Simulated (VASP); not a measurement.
# Cd (P6_3/mmc) in VASP: further runs, part 2 of 2

VASP 6.6.1. The steps go on from the part before.

## Step 3: Electric field gradients, PBEsol (equal xx and yy strain of -2 %)

The input, INCAR:

```
ALGO     = Normal         # electronic algorithm
EDIFF    = 1E-8           # SCF threshold, eV
ENCUT    = 400            # plane-wave cutoff, eV
GGA      = PS             # functional
GGA_COMPAT= F            
ISIF     = 2              # what is computed and relaxed
ISMEAR   = -1             # smearing method
LASPH    = T              # aspherical terms in the spheres
LCHARG   = F              # write CHGCAR
LEFG     = T            
LREAL    = F              # projectors in reciprocal space
LWAVE    = F              # write WAVECAR
NBANDS   = 19             # bands
NELM     = 120            # most SCF steps
PREC     = Accurate       # precision mode
SIGMA    = 0.05           # smearing width, eV
```

The input, KPOINTS:

```
k-points
0
Gamma
  14 14 7
```

The input, POSCAR:

```
Cd
1.0
    2.9192950579      0.0000000000      0.0000000000
   -1.4596475289      2.5281836813      0.0000000000
    0.0000000000      0.0000000000      5.6176500000
Cd
2
Direct
    0.3333333333      0.6666666667      0.2500000000
    0.6666666667      0.3333333333      0.7500000000
```

Potentials or basis: VASP PAW PBE potentials, release 64 (Cd).

Launch:

```console
cat potpaw_PBE.64/Cd/POTCAR > POTCAR
mpirun -np 1 vasp_std > vasp.out
```

OUTCAR:

```text
EDIFF = 1E-8
   ENCUT = 400
   GGA = PS
   ISIF = 2
   ISMEAR = -1
   LASPH = T
   LREAL = F
   NELM = 120
   PREC = Accurate

 ion  position               nearest neighbor table
   1  0.333  0.667  0.250-   2 3.28   2 3.28   2 3.28   2 3.28   2 3.28   2 3.28
   2  0.667  0.333  0.750-   1 3.28   1 3.28   1 3.28   1 3.28   1 3.28   1 3.28

  LATTYP: Found a hexagonal cell.
 ALAT       =     2.9192950579
 C/A-ratio  =     1.9243173056

  Lattice vectors:

 A1 = (   2.9192950579,   0.0000000000,   0.0000000000)
 A2 = (  -1.4596475289,   2.5281836813,   0.0000000000)
 A3 = (   0.0000000000,   0.0000000000,   5.6176500000)

Analysis of symmetry for initial positions (statically):
=====================================================================
 Subroutine PRICEL returns:
 Original cell was already a primitive cell.

 Routine SETGRP: Setting up the symmetry group for a
 hexagonal supercell.

 Subroutine GETGRP returns: Found 24 space group operations
 (whereof 12 operations were pure point group operations)
 out of a pool of 24 trial point group operations.

The static configuration has the point symmetry D_3d.
 The point group associated with its full space group is D_6h.

Analysis of symmetry for dynamics (positions and initial velocities):
=====================================================================
 Subroutine PRICEL returns:
 Original cell was already a primitive cell.

 Routine SETGRP: Setting up the symmetry group for a
 hexagonal supercell.

 Subroutine GETGRP returns: Found 24 space group operations
 (whereof 12 operations were pure point group operations)
 out of a pool of 24 trial point group operations.
[... 158 lines left out ...]
  band No.  band energies     occupation
      1      -6.9738      2.00000
      2      -6.7228      2.00000
      3      -6.2302      2.00000
      4      -6.2302      2.00000
      5      -6.1789      2.00000
      6      -6.1789      2.00000
[... 505 lines left out ...]
      6      -5.9876      2.00000
[... 11 lines left out ...]
     18       9.2612      0.00000
     19      11.2164      0.00000

 [... further k-points ...]

------------------------ aborting loop because EDIFF is reached ----------------------------------------

  FORCE on cell =-STRESS in cart. coord.  units (eV):
  Direction    XX          YY          ZZ          XY          YZ          ZX
  --------------------------------------------------------------------------------------
  -------------------------------------------------------------------------------------
  Total        0.4493242      0.4493242     -0.1955851      0.0000000     -0.0000000      0.0000000
  in kB       17.3631740     17.3631740     -7.5579687      0.0000000     -0.0000000      0.0000000
  external PRESSURE =       9.0561265 kB  Pullay stress =       0.0000000 kB

 VOLUME and BASIS-vectors are now :
 -----------------------------------------------------------------------------
  energy-cutoff  :      400.00
  volume of cell :       41.46
      direct lattice vectors                 reciprocal lattice vectors
     2.919295058  0.000000000  0.000000000     0.342548451  0.197770440  0.000000000
    -1.459647529  2.528183681  0.000000000     0.000000000  0.395540881  0.000000000
     0.000000000  0.000000000  5.617650000     0.000000000  0.000000000  0.178010378

 POSITION                                       TOTAL-FORCE (eV/Angst)
 -----------------------------------------------------------------------------------
     -0.00000      1.68546      1.40441         0.000000     -0.000000      0.000000
      1.45965      0.84273      4.21324        -0.000000      0.000000      0.000000
 -----------------------------------------------------------------------------------
    total drift:                                0.000000     -0.000000      0.000000

  FREE ENERGIE OF THE ION-ELECTRON SYSTEM (eV)
  ---------------------------------------------------
  free  energy   TOTEN  =        -2.3803191658 eV

  energy  without entropy=       -2.3733199323  energy(sigma->0) =       -2.37681955

 Electric field gradients (V/A^2)
---------------------------------------------------------------------
 ion       V_xx      V_yy      V_zz      V_xy      V_xz      V_yz
---------------------------------------------------------------------
   1     -50.379   -50.380   100.758    -0.001     0.000    -0.000
   2     -50.379   -50.380   100.758    -0.001    -0.000     0.000
---------------------------------------------------------------------

 Electric field gradients after diagonalization (V/A^2)
 (convention: |V_zz| > |V_xx| > |V_yy|)
----------------------------------------------------------------------
 ion       V_xx      V_yy      V_zz     asymmetry (V_yy - V_xx)/ V_zz
----------------------------------------------------------------------
   1     -50.380   -50.378   100.758       0.000
   2     -50.380   -50.378   100.758       0.000
----------------------------------------------------------------------

           NMR quadrupolar parameters

 Cq : quadrupolar parameter    Cq=e*Q*V_zz/h
 eta: asymmetry parameters     (V_yy - V_xx)/ V_zz
 Q  : nuclear electric quadrupole moment in mb (millibarn)
----------------------------------------------------------------------
 ion       Cq(MHz)       eta       Q (mb)
----------------------------------------------------------------------
   1       0.244       0.000       1.000
   2       0.244       0.000       1.000
----------------------------------------------------------------------
```

stdout:

```text
POSCAR found type information on POSCAR Cd
 POSCAR found :  1 types and       2 ions
 scaLAPACK will be used
 -----------------------------------------------------------------------------
|                                                                             |
|                                                                             |
|     You enforced a specific xc type in the INCAR file but a different       |
|     I HOPE YOU KNOW WHAT YOU ARE DOING!                                     |
|                                                                             |
 -----------------------------------------------------------------------------

 LDA part: xc-table for (Slater+PW92), standard interpolation
 POSCAR, INCAR and KPOINTS ok, starting setup
 FFT: planning ... GRIDC
 FFT: planning ... GRID_SOFT
 FFT: planning ... GRID
 WAVECAR not read
 entering main loop
ion   1

ion   2
```

Wall time 52 s (1 thread of Intel Xeon (Emerald Rapids), shared host); peak memory 0.17 GiB.

What came out:

```yaml
Free_energy: -2.3803 eV
Pressure: 0.9 GPa
Band_gap_on_the_k_mesh: zero (bands 12 and 13 overlap by 4.70 eV)
Largest_electric_field_gradient_by_atom: Cd +100.8 V/Å²
```

Levels at points of the mesh, in eV from the Fermi level:
| k point | band 9 | band 10 | band 11 | band 12 | band 13 | band 14 | band 15 | band 16 |
| --- | --- | --- | --- | --- | --- | --- | --- | --- |
| (0.00, 0.00, 0.00) | -8.73 | -8.48 | -8.48 | -3.36 | -3.26 | 10.22 | 14.71 | 14.84 |
| (0.50, 0.00, 0.00) | -8.16 | -8.14 | -2.45 | -1.80 | 1.92 | 3.01 | 3.29 | 5.30 |

Electric field gradients, principal values (V/Å²):
```tsv
atom	least	middle	greatest (by size)
1 Cd	-50.378	-50.380	100.758
2 Cd	-50.378	-50.380	100.758
```

Caveat: the cell differs from its parent crystal (equal xx and yy strain of -2 %); without QUAD_EFG the Cq values of the log hold for a quadrupole moment of 1 mb, not for the nuclei; the PAW data sets were made with another functional, which shifts forces and pressure a little.

## Step 4: Electric field gradients, PBEsol (zz strain of +1 %)

The input, INCAR:

```
SYSTEM = Cd
ALGO = Normal ; EDIFF = 1E-8
ENCUT = 400 ; GGA = PS
GGA_COMPAT = .FALSE. ; ISIF = 2
ISMEAR = -1 ; LASPH = .TRUE.
LCHARG = .FALSE. ; LEFG = .TRUE.
LREAL = .FALSE. ; LWAVE = .FALSE.
NBANDS = 19 ; NELM = 120
PREC = Accurate ; SIGMA = 0.05
```

The input, KPOINTS:

```
k-points
0
G
  14 14 7
  0 0 0
```

The input, POSCAR:

```
Cd
1.0
    2.9788725081      0.0000000000      0.0000000000
   -1.4894362540      2.5797792666      0.0000000000
    0.0000000000      0.0000000000      5.6738265000
Cd
2
Direct
    0.3333333333      0.6666666667      0.2500000000
    0.6666666667      0.3333333333      0.7500000000
```

Potentials or basis: VASP PAW PBE potentials, release 64 (Cd).

Launch:

```console
cat potpaw_PBE.64/Cd/POTCAR > POTCAR
mpirun -np 1 vasp_std > vasp.out
```

OUTCAR:

```text
SYSTEM = Cd
   EDIFF = 1E-8
   ENCUT = 400
   GGA = PS
   ISIF = 2
   ISMEAR = -1
   LASPH = .TRUE.
   LREAL = .FALSE.
   NELM = 120
   PREC = Accurate

 ion  position               nearest neighbor table
   1  0.333  0.667  0.250-   2 3.32   2 3.32   2 3.32   2 3.32   2 3.32   2 3.32
   2  0.667  0.333  0.750-   1 3.32   1 3.32   1 3.32   1 3.32   1 3.32   1 3.32

  LATTYP: Found a hexagonal cell.
 ALAT       =     2.9788725081
 C/A-ratio  =     1.9046892690

  Lattice vectors:

 A1 = (   2.9788725081,   0.0000000000,   0.0000000000)
 A2 = (  -1.4894362540,   2.5797792666,   0.0000000000)
 A3 = (   0.0000000000,   0.0000000000,   5.6738265000)

Analysis of symmetry for initial positions (statically):
=====================================================================
 Subroutine PRICEL returns:
 Original cell was already a primitive cell.

 Routine SETGRP: Setting up the symmetry group for a
 hexagonal supercell.

 Subroutine GETGRP returns: Found 24 space group operations
 (whereof 12 operations were pure point group operations)
 out of a pool of 24 trial point group operations.

The static configuration has the point symmetry D_3d.
 The point group associated with its full space group is D_6h.

Analysis of symmetry for dynamics (positions and initial velocities):
=====================================================================
 Subroutine PRICEL returns:
 Original cell was already a primitive cell.

 Routine SETGRP: Setting up the symmetry group for a
 hexagonal supercell.

 Subroutine GETGRP returns: Found 24 space group operations
 (whereof 12 operations were pure point group operations)
 out of a pool of 24 trial point group operations.

The dynamic configuration has the point symmetry D_3d.
 The point group associated with its full space group is D_6h.

 Subroutine INISYM returns: Found 24 space group operations
 (whereof 12 operations are pure point group operations),
 and found     1 'primitive' translations

----------------------------------------------------------------------------------------

                                     Primitive cell

  volume of cell :      43.6024

  direct lattice vectors                    reciprocal lattice vectors
     2.978872508  0.000000000  0.000000000     0.335697482  0.193815032  0.000000000
    -1.489436254  2.579779267  0.000000000     0.000000000  0.387630063  0.000000000
     0.000000000  0.000000000  5.673826500     0.000000000  0.000000000  0.176247899

  length of vectors
     2.978872508  2.978872508  5.673826500     0.387630063  0.387630063  0.176247899

  position of ions in fractional coordinates (direct lattice)
     0.333333333  0.666666667  0.250000000
     0.666666667  0.333333333  0.750000000

  ion indices of the primitive-cell ions
   primitive index   ion index
                 1           1
                 2           2

[... 76 lines left out ...]
   NFREE  =      0    steps in history (QN), initial steepest desc. (CG)
   ISIF   =      2    stress and relaxation
   ISYM   =      2    0-nonsym 1-usesym 2-fastsym
   POTIM  = 0.5000    time-step for ionic-motion
   TEBEG  =    0.0;   TEEND  =   0.0 temperature during run
   PSTRESS=    0.0 pullay stress
   NELECT =      24.0000    total number of electrons
   NUPDOWN=      -1.0000    fix difference up-down
   EMIN   =  10.00;   EMAX   =-10.00  energy-range for DOS
   EFERMI =   0.00;   METHOD = LEGACY
   ISMEAR =    -1;   SIGMA  =   0.05  broadening in eV -4-tet -1-fermi 0-gaus
   EFERMI_NEDOS =   21; number of points for ismear=-14 and -15
   IALGO  =     38    algorithm
   IMIX   =      4    mixing-type and parameters
     AMIX     =   0.40;   BMIX     =  1.00
     AMIX_MAG =   1.60;   BMIX_MAG =  1.00
  volume/ion in A,a.u.               =      21.80       147.12
  Fermi-wavevector in a.u.,A,eV,Ry     =   1.341658  2.535365 24.491106  1.800045
  Thomas-Fermi vector in A             =   2.469874
   LORBIT       =      0    0 simple, 1 ext, 2 COOP (PROOUT), +10 PAW based schemes
   GGA     = PS    functional components
   LHFCALC =     F    Hartree Fock is set to
   AEXX    =    0.0000 exact exchange contribution
   IVDW    =     0    specifies the selected vdW correction
   LEPSILON=     F    determine dielectric tensor
   LRPA    =     F    only Hartree local field effects (RPA)
 non-spin polarized calculation
  energy-cutoff  :      400.00
  volume of cell :       43.60
 maximum number of plane-waves:       805
 NGX is ok and might be reduce to    20

 number of electron      24.0000008 magnetization

 Free energy of the ion-electron system (eV)
  ---------------------------------------------------
  ext. energy  EPLUGINS =         0.00000000
  ---------------------------------------------------
  free energy    TOTEN  =        -2.38418365 eV

  energy without entropy =       -2.37764732  energy(sigma->0) =       -2.38091549

 E-fermi :   2.7422     XC(G=0): -11.1544

 val. band max:        2.7314809913   @ k =   0.3571   0.1429   0.1429
 cond. band min:       2.7754222680   @ k =   0.3571   0.2143   0.2857
 fundamental gap:      0.0439412767
 Fermi energy:         2.7422496592

 k-point     1 :       0.0000    0.0000    0.0000
  band No.  band energies     occupation
      1      -7.0915      2.00000
      2      -6.8418      2.00000
      3      -6.4505      2.00000
      4      -6.4505      2.00000
      5      -6.4020      2.00000
      6      -6.4020      2.00000
[... 505 lines left out ...]
      6      -6.2224      2.00000
[... 11 lines left out ...]
     18       8.6050      0.00000
     19      10.6764      0.00000

 [... further k-points ...]

------------------------ aborting loop because EDIFF is reached ----------------------------------------

  FORCE on cell =-STRESS in cart. coord.  units (eV):
  Direction    XX          YY          ZZ          XY          YZ          ZX
  --------------------------------------------------------------------------------------
  -------------------------------------------------------------------------------------
  Total       -0.5843963     -0.5843963     -0.7413786     -0.0000000     -0.0000000      0.0000000
  in kB      -21.4737335    -21.4737335    -27.2420722     -0.0000000     -0.0000000      0.0000000
  external PRESSURE =     -23.3965131 kB  Pullay stress =       0.0000000 kB

 VOLUME and BASIS-vectors are now :
 -----------------------------------------------------------------------------
  energy-cutoff  :      400.00
  volume of cell :       43.60
      direct lattice vectors                 reciprocal lattice vectors
     2.978872508  0.000000000  0.000000000     0.335697482  0.193815032  0.000000000
    -1.489436254  2.579779267  0.000000000     0.000000000  0.387630063  0.000000000
     0.000000000  0.000000000  5.673826500     0.000000000  0.000000000  0.176247899

 POSITION                                       TOTAL-FORCE (eV/Angst)
 -----------------------------------------------------------------------------------
     -0.00000      1.71985      1.41846         0.000000     -0.000000      0.000000
      1.48944      0.85993      4.25537         0.000000      0.000000      0.000000
 -----------------------------------------------------------------------------------
    total drift:                               -0.000000      0.000000      0.000000

  FREE ENERGIE OF THE ION-ELECTRON SYSTEM (eV)
  ---------------------------------------------------
  free  energy   TOTEN  =        -2.3841836531 eV

  energy  without entropy=       -2.3776473205  energy(sigma->0) =       -2.38091549

 Electric field gradients (V/A^2)
---------------------------------------------------------------------
 ion       V_xx      V_yy      V_zz      V_xy      V_xz      V_yz
---------------------------------------------------------------------
   1     -43.435   -43.432    86.867     0.002     0.000    -0.000
   2     -43.435   -43.432    86.867     0.002    -0.000     0.000
---------------------------------------------------------------------

 Electric field gradients after diagonalization (V/A^2)
 (convention: |V_zz| > |V_xx| > |V_yy|)
----------------------------------------------------------------------
 ion       V_xx      V_yy      V_zz     asymmetry (V_yy - V_xx)/ V_zz
----------------------------------------------------------------------
   1     -43.436   -43.431    86.867       0.000
   2     -43.436   -43.431    86.867       0.000
----------------------------------------------------------------------

           NMR quadrupolar parameters

 Cq : quadrupolar parameter    Cq=e*Q*V_zz/h
 eta: asymmetry parameters     (V_yy - V_xx)/ V_zz
 Q  : nuclear electric quadrupole moment in mb (millibarn)
----------------------------------------------------------------------
 ion       Cq(MHz)       eta       Q (mb)
----------------------------------------------------------------------
   1       0.210       0.000       1.000
   2       0.210       0.000       1.000
----------------------------------------------------------------------
```

It took 22 s on 1 thread of Intel Xeon 8481C, shared host; peak memory 0.17 GiB.

Results:

```
Free energy                             : -2.3842 eV
Pressure                                : -2.3 GPa
Band gap on the k mesh                  : zero (bands 12 and 13 overlap by 4.38 eV)
Largest electric field gradient by atom : Cd +86.9 V/Å²
```

Stress tensor (GPa, compression positive):
```
-2.15  0.00  0.00
 0.00 -2.15  0.00
 0.00  0.00 -2.72
```

Electric field gradients, principal values (V/Å²):
```tsv
atom	least	middle	greatest (by size)
1 Cd	-43.431	-43.436	86.867
2 Cd	-43.431	-43.436	86.867
```

Caveat: the cell differs from its parent crystal (zz strain of +1 %); without QUAD_EFG the Cq values of the log hold for a quadrupole moment of 1 mb, not for the nuclei; the PAW data sets were made with another functional, which shifts forces and pressure a little.

## Step 5: Summary

```tsv
cell	cutoff (eV)	gap on the mesh (eV)	pressure (GPa)
a = 2.918, b = 2.918, c = 5.503 Å, angles 90.0, 90.0, 120.0°, 2 atoms	520	none	3.0
a = 2.919, b = 2.919, c = 5.618 Å, angles 90.0, 90.0, 120.0°, 2 atoms	400	none	0.9
a = 2.979, b = 2.979, c = 5.674 Å, angles 90.0, 90.0, 120.0°, 2 atoms	400	none	-2.3
```

Alike in all rows: task electric field gradients; level PBEsol; potentials or basis VASP PAW PBE potentials, release 64 (Cd); no spin polarisation; k mesh 14 × 14 × 7; smearing fermi-dirac 0.05 eV.

Caveats: the PAW data sets were made with another functional, which shifts forces and pressure a little.

Absolute energies hang on the potentials; compare differences alone.

The gap in the log of VASP goes by the Fermi energy; the results here count the filled bands.